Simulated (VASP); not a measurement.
# Be3Cd2O3 (P3m1) in VASP: a series of runs, part 2 of 2

VASP 6.6.1.

## (3) Single point, PBE

This run uses another cell than the first one, of 14.60 Å³/atom.

Contents of INCAR:

```
SYSTEM = Be3Cd2O3
PREC = Accurate ; ENCUT = 700
EDIFF = 1E-6 ; ISMEAR = 0
SIGMA = 0.1 ; LREAL = .FALSE.
LASPH = .TRUE. ; NELM = 120
ALGO = Normal ; ISIF = 2
LWAVE = .FALSE. ; LCHARG = .FALSE.
GGA = PE ; NBANDS = 42
GGA_COMPAT = .FALSE.
```

Contents of KPOINTS:

```
regular mesh
0
G
  6 6 1
  0 0 0
```

Contents of POSCAR:

```
Be3Cd2O3
1.0
    2.7609985840      0.0000000000      0.0000000000
   -1.3804992920      2.3910949135      0.0000000000
    0.0000000000      0.0000000000     17.6919893671
Be Cd O
3 2 3
Direct
    0.3333333333      0.6666666667      0.4348440325
    0.6666666667      0.3333333333      0.5653372265
    0.3333333333      0.6666666667      0.9999603756
    0.0000000000      0.0000000000      0.2119191145
    0.0000000000      0.0000000000      0.7878967918
    0.6666666667      0.3333333333      0.4316753448
    0.3333333333      0.6666666667      0.5684727866
    0.6666666667      0.3333333333      0.9998943276
```

Potentials or basis: VASP PAW PBE potentials, release 64 (Be, Cd_sv_GW, O).

Started as:

```console
$ cat potpaw_PBE.64/Be/POTCAR potpaw_PBE.64/Cd_sv_GW/POTCAR potpaw_PBE.64/O/POTCAR > POTCAR
$ mpirun -np 1 vasp_std > vasp.out
```

OUTCAR:

```text
SYSTEM = Be3Cd2O3
   PREC = Accurate
   ENCUT = 700
   EDIFF = 1E-6
   ISMEAR = 0
   LREAL = .FALSE.
   LASPH = .TRUE.
   NELM = 120
   ISIF = 2
   GGA = PE

 ion  position               nearest neighbor table
   1  0.333  0.667  0.435-   6 1.60   6 1.60   6 1.60
   2  0.667  0.333  0.565-   7 1.60   7 1.60   7 1.60
   3  0.333  0.667  1.000-   8 1.59   8 1.59   8 1.59
   4  0.000  0.000  0.212-
   5  0.000  0.000  0.788-
   6  0.667  0.333  0.432-   1 1.60   1 1.60   1 1.60
   7  0.333  0.667  0.568-   2 1.60   2 1.60   2 1.60
   8  0.667  0.333  1.000-   3 1.59   3 1.59   3 1.59

  LATTYP: Found a hexagonal cell.
 ALAT       =     2.7609985840
 C/A-ratio  =     6.4078226876

  Lattice vectors:

 A1 = (   2.7609985840,   0.0000000000,   0.0000000000)
 A2 = (  -1.3804992920,   2.3910949135,   0.0000000000)
 A3 = (   0.0000000000,   0.0000000000,  17.6919893671)

Analysis of symmetry for initial positions (statically):
=====================================================================
 Subroutine PRICEL returns:
[... 171 lines left out ...]
 Fermi energy:         3.5702414159

 k-point     1 :       0.0000    0.0000    0.0000
  band No.  band energies     occupation
      1     -99.0890      2.00000
      2     -99.0885      2.00000
      3     -60.1716      2.00000
      4     -60.1710      2.00000
      5     -60.0318      2.00000
      6     -60.0318      2.00000
[... 304 lines left out ...]
     41      10.7315      0.00000
     42      12.2549      0.00000

------------------------ aborting loop because EDIFF is reached ----------------------------------------

  FORCE on cell =-STRESS in cart. coord.  units (eV):
  Direction    XX          YY          ZZ          XY          YZ          ZX
  --------------------------------------------------------------------------------------
  -------------------------------------------------------------------------------------
  Total        0.0190464      0.0190464     -0.0950303     -0.0000000     -0.0000000      0.0000000
  in kB        0.2612668      0.2612668     -1.3035666     -0.0000000     -0.0000000      0.0000000
  external PRESSURE =      -0.2603444 kB  Pullay stress =       0.0000000 kB

 VOLUME and BASIS-vectors are now :
 -----------------------------------------------------------------------------
  energy-cutoff  :      700.00
  volume of cell :      116.80
      direct lattice vectors                 reciprocal lattice vectors
     2.760998584  0.000000000  0.000000000     0.362187799  0.209109223  0.000000000
    -1.380499292  2.391094913  0.000000000     0.000000000  0.418218446  0.000000000
     0.000000000  0.000000000 17.691989367     0.000000000  0.000000000  0.056522756

 POSITION                                       TOTAL-FORCE (eV/Angst)
 -----------------------------------------------------------------------------------
     -0.00000      1.59406      7.69326        -0.000000      0.000000     -0.033148
      1.38050      0.79703     10.00194        -0.000000     -0.000000      0.028899
     -0.00000      1.59406     17.69129         0.000000      0.000000     -0.007646
      0.00000      0.00000      3.74927         0.000000     -0.000000     -0.001145
      0.00000      0.00000     13.93946         0.000000     -0.000000      0.001829
      1.38050      0.79703      7.63720        -0.000000     -0.000000      0.033219
     -0.00000      1.59406     10.05741         0.000000     -0.000000     -0.029692
      1.38050      0.79703     17.69012         0.000000      0.000000      0.007684
 -----------------------------------------------------------------------------------
    total drift:                               -0.000001      0.000001      0.000129

  FREE ENERGIE OF THE ION-ELECTRON SYSTEM (eV)
  ---------------------------------------------------
  free  energy   TOTEN  =       -42.8092819668 eV

  energy  without entropy=      -42.8007098740  energy(sigma->0) =      -42.80499592
```

OSZICAR:

```text
N       E                     dE             d eps       ncg     rms          rms(c)
DAV:   1     0.146446634384E+04    0.14645E+04   -0.40174E+04   644   0.216E+03
DAV:   2     0.158738710189E+03   -0.13057E+04   -0.11923E+04   588   0.781E+02
DAV:   3    -0.345240883319E+02   -0.19326E+03   -0.18486E+03   938   0.332E+02
DAV:   4    -0.477175310697E+02   -0.13193E+02   -0.13094E+02   896   0.119E+02
DAV:   5    -0.482336301183E+02   -0.51610E+00   -0.51568E+00   896   0.239E+01    0.408E+01
DAV:   6    -0.430999989498E+02    0.51336E+01   -0.17155E+01   848   0.254E+01    0.285E+01
DAV:   7    -0.428595084824E+02    0.24049E+00   -0.10344E+00   912   0.798E+00    0.768E+00
DAV:   8    -0.428164304549E+02    0.43078E-01   -0.10773E-01   896   0.281E+00    0.440E-01
DAV:   9    -0.428130518841E+02    0.33786E-02   -0.10126E-02   928   0.780E-01    0.237E-01
DAV:  10    -0.428099074227E+02    0.31445E-02   -0.44264E-03   912   0.484E-01    0.113E-01
DAV:  11    -0.428093381086E+02    0.56931E-03   -0.18601E-03   880   0.220E-01    0.609E-02
DAV:  12    -0.428092750823E+02    0.63026E-04   -0.66648E-04   830   0.150E-01    0.253E-02
DAV:  13    -0.428092790879E+02   -0.40056E-05   -0.11009E-04   720   0.585E-02    0.872E-03
DAV:  14    -0.428092812866E+02   -0.21986E-05   -0.70588E-06   774   0.218E-02    0.558E-03
DAV:  15    -0.428092819668E+02   -0.68028E-06   -0.11734E-06   536   0.899E-03
   1 F= -.42809282E+02 E0= -.42804996E+02  d E =-.857209E-02
```

stdout:

```text
POSCAR found type information on POSCAR BeCdO
 POSCAR found :  3 types and       8 ions
 scaLAPACK will be used
 LDA part: xc-table for (Slater+PW92), standard interpolation
 POSCAR, INCAR and KPOINTS ok, starting setup
 FFT: planning ... GRIDC
 FFT: planning ... GRID_SOFT
 FFT: planning ... GRID
 WAVECAR not read
 entering main loop
```

It took 85 s on 1 thread of AMD EPYC 7R13 (Zen 3), shared host; peak memory 0.28 GiB.

Results:

```yaml
Free_energy: -42.8093 eV
Pressure: 0.0 GPa
Largest_force: 0.033 eV/Å
Band_gap_on_the_k_mesh: zero (bands 32 and 33 overlap by 4.42 eV)
```

Forces in eV/Å, atoms in the order of the input:
```
Be   0.000  0.000 -0.033
Be   0.000  0.000  0.029
Be   0.000  0.000 -0.008
Cd   0.000  0.000 -0.001
Cd   0.000  0.000  0.002
O    0.000  0.000  0.033
O    0.000  0.000 -0.030
O    0.000  0.000  0.008
```

Levels at points of the mesh, in eV from the Fermi level:
```tsv
k point	band 30	band 31	band 32	band 33	band 34	band 35
(0.00, 0.00, 0.00)	-3.91	-3.70	-3.70	-1.00	-0.39	3.02
(0.50, 0.00, 0.00)	-3.44	-0.30	-0.29	2.03	2.09	4.36
```

Caveat: the k points lie up to 0.44 Å⁻¹ apart, too coarse for converged energies and pressures of a metal.
